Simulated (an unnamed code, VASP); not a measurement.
# AlAu2: VASP beside the unnamed code

Contents of INCAR:

```
PREC = Accurate ; ENCUT = 520
EDIFF = 1E-6 ; ISMEAR = 0
SIGMA = 0.15 ; LREAL = F
LASPH = T ; NELM = 100
ALGO = Fast ; ISIF = 2
LWAVE = F ; LCHARG = T
GGA = CA ; LELF = T
LVHAR = T ; NBANDS = 20
```

The input KPOINTS:

```
Automatic mesh
0
Gamma
  16 16 16
```

Contents of POSCAR:

```
AlAu2
1.0
   -1.6688500000      1.6688500000      4.3287266251
    1.6688500000     -1.6688500000      4.3287266251
    1.6688500000      1.6688500000     -4.3287266251
Al Au
1 2
Direct
    0.0000000000      0.0000000000      0.0000000000
    0.6570428093      0.6570428093      0.0000000000
    0.3429571907      0.3429571907      0.0000000000
```

Input for the unnamed code:

```yaml
crystal:
  lattice:
    - [-1.66885, 1.66885, 4.3287266251]
    - [1.66885, -1.66885, 4.3287266251]
    - [1.66885, 1.66885, -4.3287266251]
  atoms:
    - { symbol: Al, position: [0.0, 0.0, 0.0] }
    - { symbol: Au, position: [0.6570428093, 0.6570428093, 0.0] }
    - { symbol: Au, position: [0.3429571907, 0.3429571907, 0.0] }
basis:
  ecutwfc: 420
kpoints:
  mp_grid: { grid: [16, 16, 16] }
hamiltonian:
  xc: lda
scf:
  occupations: { method: gaussian, width: 0.15 }
output:
  forces: true
  stress: true
  eigenvalues: true
```

Alike in both runs: task single point; functional LDA; k mesh 16 × 16 × 16; occupations gaussian, width 0.15 eV; no spin polarisation.

```csv
,VASP,unnamed code
version,VASP 6.6.1,unnamed code
potentials or method,"VASP PAW LDA potentials, release 64 (Al, Au)","scalar-relativistic, plane waves, PAW"
plane-wave cutoff (eV),520,420
valence electrons in the cell,25,41
```

The unnamed code gave:

* gap on the k mesh at the Fermi level (eV): none
* pressure (GPa): -3.0
* traceless stress, the component that is largest in VASP (GPa): 0.42
* rms of the force components (eV/Å): 0.028

Problem. What did VASP give for the same quantities?

Solution. gap on the k mesh at the Fermi level (eV): none; pressure (GPa): -2.7; traceless stress, the component that is largest in VASP (GPa): 0.54; rms of the force components (eV/Å): 0.035.

LDA's correlation is that of Perdew and Zunger in VASP and of Perdew and Wang (1992) in the unnamed code. Atom by atom the forces differ by 0.006 eV/Å (rms over components). A gap of «none» marks a metal or a gap that the smearing closes. VASP's potentials hold 25 valence electrons a cell and the unnamed code's 41, so a difference there can come from the potentials and not from the codes.

Spin-orbit coupling is off throughout.

Run times:

|  | VASP | unnamed code |
| --- | --- | --- |
| wall time | not given | 9.3 s |
| run on | 1 core | 2 threads |
| processor | Intel Xeon 6975P-C (Granite Rapids) | Arm Neoverse V1 |
| launch command | `mpirun -np 1 vasp_std > vasp.out` | `dft run input.yaml --threads 2 --pin off --max-ram 4096MiB --backend cpu --events-out ev --progress --plain --runs-dir out` |

Each run was timed once on a shared host, so it is rough. A run may also have computed things that aren't shown. The unnamed code was a development build. These times show the scale of the cost.
